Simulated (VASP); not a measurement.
Runs of VASP 6.6.1 on MgO. The structure is that of space group P6_3/mmc (No. 194), or close to it. The cells are those of the table. 

```tsv
task	cell	k mesh	smearing	gap on the mesh (eV)	pressure (GPa)
relaxation of cell and atoms	relaxed to 3 GPa from a = 3.451, b = 3.451, c = 4.138 Å, angles 90.0, 90.0, 120.0°, 4 atoms	6 × 6 × 6	gaussian 0.01 eV	3.66	3.0
single point	a = 3.451, b = 3.451, c = 4.138 Å, angles 90.0, 90.0, 120.0°, 4 atoms	6 × 6 × 6	gaussian 0.02 eV	3.49	-2.0
relaxation of cell and atoms	relaxed to 15 GPa from a = 3.390, b = 3.390, c = 4.075 Å, angles 90.0, 90.0, 120.0°, 4 atoms	12 × 12 × 6	gaussian 0.01 eV	4.00	15.0
single point	a = 3.427, b = 3.427, c = 4.113 Å, angles 90.0, 90.0, 120.0°, 4 atoms	12 × 12 × 6	gaussian 0.01 eV	3.59	1.0
single point	a = 3.347, b = 3.347, c = 4.028 Å, angles 90.0, 90.0, 120.0°, 4 atoms	12 × 12 × 6	gaussian 0.01 eV	(a)	(b)
relaxation of cell and atoms	relaxed to 3 GPa from a = 3.427, b = 3.427, c = 4.113 Å, angles 90.0, 90.0, 120.0°, 4 atoms	12 × 12 × 6	gaussian 0.01 eV	3.66	3.0
single point	a = 3.427, b = 3.427, c = 4.113 Å, angles 90.0, 90.0, 120.0°, 4 atoms	6 × 6 × 6	gaussian 0.01 eV	3.59	1.0
```

Alike in all rows: level LDA; potentials or basis VASP PAW LDA potentials, release 64 (Mg, O); no spin polarisation; cutoff (eV) 600.

Task: Fill in the values left out.

Result: (a) 3.95; (b) 13.1.

Caveats: the cell is relaxed towards a set pressure, so the run minimises the enthalpy, not the energy (at least some runs); the cell stands under pressure (at least some runs).

A k mesh can miss the band edges.

Wall time of the runs with 4 atoms in the input: LDA single point (4 runs), 32 to 82 s each; LDA cell relaxation (3 runs), 1.8 to 3.9 min each. They ran on one MPI rank of Intel Xeon 8259CL. Launch command: `mpirun -np 1 vasp_std > vasp.out`. Each time covers all that its run computed. The hosts were shared with other jobs.
